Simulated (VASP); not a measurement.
# Ta4In3 (P6/mmm) in VASP: single point with PBE

Aim: the single point of Ta4In3 with PBE.

Program: VASP 6.6.1. These are calculated values, not measurements. Logs are shortened: lines on timing, memory, paths and dates and some standing lists are left out, and cuts for length are marked.

## 1. The cell of the first run

The structure is hexagonal, space group P6/mmm (No. 191). The conventional cell has a = 5.725 Å, b = 5.725 Å, c = 5.632 Å, α = 90.00°, β = 90.00°, γ = 120.00°. Ta (site symmetry mmm) has 2 In at 2.82 Å and 4 Ta at 2.86 Å within 3.7 Å. Ta (site symmetry 6/mmm) has 6 In at 2.86 Å within 3.8 Å. Within 3.7 Å of In (site symmetry mmm) lie 4 Ta at 2.82 to 2.86 Å and 4 In at 2.86 Å.

The cell was generated, and may not be a known phase.

## 2. Single point, PBE

The input, INCAR:

```
PREC = Accurate ; ENCUT = 500
EDIFF = 1E-6 ; ISMEAR = 0
SIGMA = 0.2 ; LREAL = F
LASPH = T ; NELM = 120
ALGO = Normal ; ISIF = 2
LWAVE = F ; LCHARG = F
GGA = PE ; NBANDS = 50
GGA_COMPAT = F
```

The input, KPOINTS:

```
regular mesh
0
Gamma
  3 3 4
```

The input, POSCAR:

```
Ta4In3
1.0
    5.7250835220      0.0000000026      0.0000000000
   -2.8625417633      4.9580677675      0.0000000000
    0.0000000000      0.0000000000      5.6315575215
Ta In
4 3
Direct
    0.5000000000      0.0000000000      0.0000000000
    0.0000000000      0.5000000000      0.0000000000
    0.5000000000      0.5000000000      0.0000000000
    0.0000000000      0.0000000000      0.5000000000
    0.5000000000      0.0000000000      0.5000000000
    0.0000000000      0.5000000000      0.5000000000
    0.5000000000      0.5000000000      0.5000000000
```

Potentials or basis: VASP PAW PBE potentials, release 64 (Ta_pv, In_d).

The run is started by

```sh
$ cat potpaw_PBE.64/Ta_pv/POTCAR potpaw_PBE.64/In_d/POTCAR > POTCAR
$ mpirun -np 1 vasp_std > vasp.out
```

OUTCAR:

```text
PREC = Accurate
   ENCUT = 500
   EDIFF = 1E-6
   ISMEAR = 0
   LREAL = F
   LASPH = T
   NELM = 120
   ISIF = 2
   GGA = PE

 ion  position               nearest neighbor table
   1  0.500  0.000  0.000-   5 2.82   5 2.82   2 2.86   2 2.86   3 2.86   3 2.86
   2  0.000  0.500  0.000-   6 2.82   6 2.82   1 2.86   1 2.86   3 2.86   3 2.86
   3  0.500  0.500  0.000-   7 2.82   7 2.82   1 2.86   1 2.86   2 2.86   2 2.86
   4  0.000  0.000  0.500-   7 2.86   7 2.86   6 2.86   6 2.86   5 2.86   5 2.86
   5  0.500  0.000  0.500-   1 2.82   1 2.82   6 2.86   6 2.86   7 2.86   7 2.86   4 2.86   4 2.86

   6  0.000  0.500  0.500-   2 2.82   2 2.82   5 2.86   5 2.86   4 2.86   4 2.86   7 2.86   7 2.86

   7  0.500  0.500  0.500-   3 2.82   3 2.82   4 2.86   4 2.86   5 2.86   5 2.86   6 2.86   6 2.86

  LATTYP: Found a hexagonal cell.
 ALAT       =     5.7250835220
 C/A-ratio  =     0.9836638190

  Lattice vectors:

 A1 = (   5.7250835220,   0.0000000026,   0.0000000000)
 A2 = (  -2.8625417633,   4.9580677675,   0.0000000000)
 A3 = (   0.0000000000,   0.0000000000,   5.6315575215)

Analysis of symmetry for initial positions (statically):
=====================================================================
 Subroutine PRICEL returns:
 Original cell was already a primitive cell.

 Routine SETGRP: Setting up the symmetry group for a
 hexagonal supercell.

 Subroutine GETGRP returns: Found 24 space group operations
 (whereof 24 operations were pure point group operations)
 out of a pool of 24 trial point group operations.

The static configuration has the point symmetry D_6h.

Analysis of symmetry for dynamics (positions and initial velocities):
=====================================================================
 Subroutine PRICEL returns:
 Original cell was already a primitive cell.

 Routine SETGRP: Setting up the symmetry group for a
 hexagonal supercell.

 Subroutine GETGRP returns: Found 24 space group operations
 (whereof 24 operations were pure point group operations)
 out of a pool of 24 trial point group operations.

The dynamic configuration has the point symmetry D_6h.

 Subroutine INISYM returns: Found 24 space group operations
 (whereof 24 operations are pure point group operations),
 and found     1 'primitive' translations

----------------------------------------------------------------------------------------

                                     Primitive cell

  volume of cell :     159.8537

  direct lattice vectors                    reciprocal lattice vectors
     5.725083522  0.000000003  0.000000000     0.174669941  0.100845737  0.000000000
    -2.862541763  4.958067768  0.000000000    -0.000000000  0.201691475  0.000000000
     0.000000000  0.000000000  5.631557522     0.000000000  0.000000000  0.177570769

  length of vectors
     5.725083522  5.725083522  5.631557522     0.201691475  0.201691475  0.177570769

  position of ions in fractional coordinates (direct lattice)
     0.500000000  0.000000000  0.000000000
     0.000000000  0.500000000  0.000000000
     0.500000000  0.500000000  0.000000000
     0.000000000  0.000000000  0.500000000
     0.500000000  0.000000000  0.500000000
     0.000000000  0.500000000  0.500000000
     0.500000000  0.500000000  0.500000000

  ion indices of the primitive-cell ions
   primitive index   ion index
                 1           1
                 2           2
                 3           3
                 4           4
                 5           5
                 6           6
                 7           7

----------------------------------------------------------------------------------------

 KPOINTS: regular mesh

Automatic generation of k-mesh.
 Grid dimensions read from file:
 generate k-points for:    3    3    4

 Generating k-lattice:

  Cartesian coordinates                     Fractional coordinates (reciprocal lattice)
     0.058223314  0.033615246  0.000000000     0.333333333 -0.000000000  0.000000000
    -0.000000000  0.067230492  0.000000000     0.000000000  0.333333333  0.000000000
     0.000000000  0.000000000  0.044392692     0.000000000  0.000000000  0.250000000

  Length of vectors
     0.067230492  0.067230492  0.044392692

  Shift w.r.t. Gamma in fractional coordinates (k-lattice)
     0.000000000  0.000000000  0.000000000

 Subroutine IBZKPT returns following result:
 ===========================================

 Found      9 irreducible k-points:

 Following reciprocal coordinates:
            Coordinates               Weight
  0.000000  0.000000  0.000000      1.000000
  0.333333  0.000000  0.000000      6.000000
  0.333333  0.333333  0.000000      2.000000
  0.000000  0.000000  0.250000      2.000000
  0.333333  0.000000  0.250000     12.000000
  0.333333  0.333333  0.250000      4.000000
  0.000000  0.000000  0.500000      1.000000
  0.333333  0.000000  0.500000      6.000000
  0.333333  0.333333  0.500000      2.000000
   k-points           NKPTS =      9   k-points in BZ     NKDIM =      9   number of bands    NBANDS=     50
   number of dos      NEDOS =    301   number of ions     NIONS =      7
   total plane-waves  NPLWV =  74088
   dimension x,y,z NGX =    42 NGY =   42 NGZ =   42
   dimension x,y,z NGXF=    84 NGYF=   84 NGZF=   84
   ions per type =               4   3
   NGX,Y,Z   is equivalent  to a cutoff of  12.20, 12.20, 12.40 a.u.
   NGXF,Y,Z  is equivalent  to a cutoff of  24.39, 24.39, 24.80 a.u.
 SYSTEM =  unknown system
   PREC   = accura    normal or accurate (medium, high low for compatibility)
   ISTART =      0    job   : 0-new  1-cont  2-samecut
   ICHARG =      2    charge: 1-file 2-atom 10-const
   ISPIN  =      1    spin polarized calculation?
   LNONCOLLINEAR =      F non collinear calculations
   LSORBIT =      F    spin-orbit coupling
   LASPH  =      T    aspherical Exc in radial PAW
   ENCUT  =  500.0 eV  36.75 Ry    6.06 a.u.  10.44 10.44 10.27*2*pi/ulx,y,z
   NELM   =    120;   NELMIN=  2; NELMDL= -5     # of ELM steps
   EDIFF  = 0.1E-05   stopping-criterion for ELM
   LREAL  =      F    real-space projection
   EDIFFG = 0.1E-04   stopping-criterion for IOM
   NSW    =      0    number of steps for IOM
   IBRION =     -1    ionic relax: 0-MD 1-quasi-New 2-CG
   NFREE  =      0    steps in history (QN), initial steepest desc. (CG)
   ISIF   =      2    stress and relaxation
   ISYM   =      2    0-nonsym 1-usesym 2-fastsym
   POTIM  = 0.5000    time-step for ionic-motion
   TEBEG  =    0.0;   TEEND  =   0.0 temperature during run
   PSTRESS=    0.0 pullay stress
   NELECT =      83.0000    total number of electrons
   NUPDOWN=      -1.0000    fix difference up-down
   EMIN   =  10.00;   EMAX   =-10.00  energy-range for DOS
   EFERMI =   0.00;   METHOD = LEGACY
   ISMEAR =     0;   SIGMA  =   0.20  broadening in eV -4-tet -1-fermi 0-gaus
   EFERMI_NEDOS =   21; number of points for ismear=-14 and -15
   IALGO  =     38    algorithm
   IMIX   =      4    mixing-type and parameters
     AMIX     =   0.40;   BMIX     =  1.00
     AMIX_MAG =   1.60;   BMIX_MAG =  1.00
  volume/ion in A,a.u.               =      22.84       154.11
  Fermi-wavevector in a.u.,A,eV,Ry     =   1.315810  2.486521 23.556536  1.731357
  Thomas-Fermi vector in A             =   2.445967
   LORBIT       =      0    0 simple, 1 ext, 2 COOP (PROOUT), +10 PAW based schemes
   GGA     = PE    functional components
   LHFCALC =     F    Hartree Fock is set to
   AEXX    =    0.0000 exact exchange contribution
   IVDW    =     0    specifies the selected vdW correction
   LEPSILON=     F    determine dielectric tensor
   LRPA    =     F    only Hartree local field effects (RPA)
 non-spin polarized calculation
 Gauss-broadening in eV      SIGMA  =   0.20
  energy-cutoff  :      500.00
  volume of cell :      159.85
 maximum number of plane-waves:      4074
 NGX is ok and might be reduce to    42

 number of electron      83.0000033 magnetization

 Free energy of the ion-electron system (eV)
  ---------------------------------------------------
  ext. energy  EPLUGINS =         0.00000000
  ---------------------------------------------------
  free energy    TOTEN  =       -47.00876724 eV

  energy without entropy =      -46.88464730  energy(sigma->0) =      -46.94670727

 E-fermi :   6.1302     XC(G=0): -11.0989

 val. band max:        6.1155031390   @ k =   0.3333   0.3333   0.2500
 cond. band min:       6.2245624960   @ k =   0.3333   0.3333   0.2500
 fundamental gap:      0.1090593569
 Fermi energy:         6.1301988810

 k-point     1 :       0.0000    0.0000    0.0000
  band No.  band energies     occupation
      1     -29.0793      2.00000
      2     -28.9081      2.00000
      3     -28.9081      2.00000
      4     -28.7222      2.00000
      5     -28.5633      2.00000
      6     -28.4975      2.00000
[... 42 lines left out ...]
     49       8.5392      0.00000
     50       8.9609      0.00000

 k-point     2 :       0.3333    0.0000    0.0000
  band No.  band energies     occupation
      1     -29.0791      2.00000
      2     -28.9117      2.00000
      3     -28.9093      2.00000
      4     -28.5877      2.00000
      5     -28.5374      2.00000
      6     -28.4655      2.00000
[... 42 lines left out ...]
     49       8.3172      0.00000
     50       8.4716      0.00000

 k-point     3 :       0.3333    0.3333    0.0000
  band No.  band energies     occupation
      1     -29.0790      2.00000
      2     -28.9117      2.00000
      3     -28.9117      2.00000
      4     -28.5017      2.00000
      5     -28.5017      2.00000
      6     -28.4389      2.00000
[... 307 lines left out ...]
     49       7.9710      0.00000
     50       8.0421      0.00000

 k-point     9 :       0.3333    0.3333    0.5000
  band No.  band energies     occupation
      1     -29.0794      2.00000
      2     -28.9120      2.00000
      3     -28.9120      2.00000
      4     -28.5061      2.00000
      5     -28.5061      2.00000
      6     -28.4437      2.00000
[... 42 lines left out ...]
     49       7.9459      0.00000
     50       8.0586      0.00000

------------------------ aborting loop because EDIFF is reached ----------------------------------------

  FORCE on cell =-STRESS in cart. coord.  units (eV):
  Direction    XX          YY          ZZ          XY          YZ          ZX
  --------------------------------------------------------------------------------------
  -------------------------------------------------------------------------------------
  Total       -0.0382030     -0.0382030      0.1020593      0.0000000      0.0000000      0.0000000
  in kB       -0.3828998     -0.3828998      1.0229169      0.0000000      0.0000000      0.0000000
  external PRESSURE =       0.0857058 kB  Pullay stress =       0.0000000 kB

 VOLUME and BASIS-vectors are now :
 -----------------------------------------------------------------------------
  energy-cutoff  :      500.00
  volume of cell :      159.85
      direct lattice vectors                 reciprocal lattice vectors
     5.725083522  0.000000003  0.000000000     0.174669941  0.100845737  0.000000000
    -2.862541763  4.958067768  0.000000000    -0.000000000  0.201691475  0.000000000
     0.000000000  0.000000000  5.631557522     0.000000000  0.000000000  0.177570769

 POSITION                                       TOTAL-FORCE (eV/Angst)
 -----------------------------------------------------------------------------------
      2.86254      0.00000      0.00000        -0.000000      0.000000      0.000000
     -1.43127      2.47903      0.00000        -0.000000      0.000000      0.000000
      1.43127      2.47903      0.00000        -0.000000      0.000000      0.000000
      0.00000      0.00000      2.81578        -0.000000      0.000000      0.000000
      2.86254      0.00000      2.81578        -0.000000      0.000000      0.000000
     -1.43127      2.47903      2.81578         0.000000      0.000000      0.000000
      1.43127      2.47903      2.81578         0.000000      0.000000      0.000000
 -----------------------------------------------------------------------------------
    total drift:                               -0.000000      0.000000     -0.000000

  FREE ENERGIE OF THE ION-ELECTRON SYSTEM (eV)
  ---------------------------------------------------
  free  energy   TOTEN  =       -47.0087672400 eV

  energy  without entropy=      -46.8846473003  energy(sigma->0) =      -46.94670727
```

Run time: 2.6 min. Hardware: 1 thread of Intel Xeon 8481C, shared host; peak memory 0.28 GiB.

Results:

```yaml
Free_energy: -47.0088 eV
Pressure: 0.0 GPa
Band_gap_on_the_k_mesh: zero (an odd number of electrons rules out a gap without spin polarisation)
```

Stress tensor (GPa, compression positive):
```
-0.04  0.00  0.00
 0.00 -0.04  0.00
 0.00  0.00  0.10
```

Levels at points of the mesh, in eV from the Fermi level:
```
           k point  band 39  band 40  band 41  band 42  band 43  band 44  band 45  band 46
(0.00, 0.00, 0.00)    -1.63    -1.31    -1.31     0.80     1.44     1.44     1.57     1.57
(0.00, 0.00, 0.50)    -0.85    -0.85    -0.22    -0.22     0.14     0.22     1.63     1.63
```

Caveat: the k points lie up to 0.42 Å⁻¹ apart, too coarse for converged energies and pressures of a metal; spin-orbit coupling is left out, which moves the levels of the heavy elements.

The gap in the log of VASP goes by the Fermi energy; the results here count the filled bands.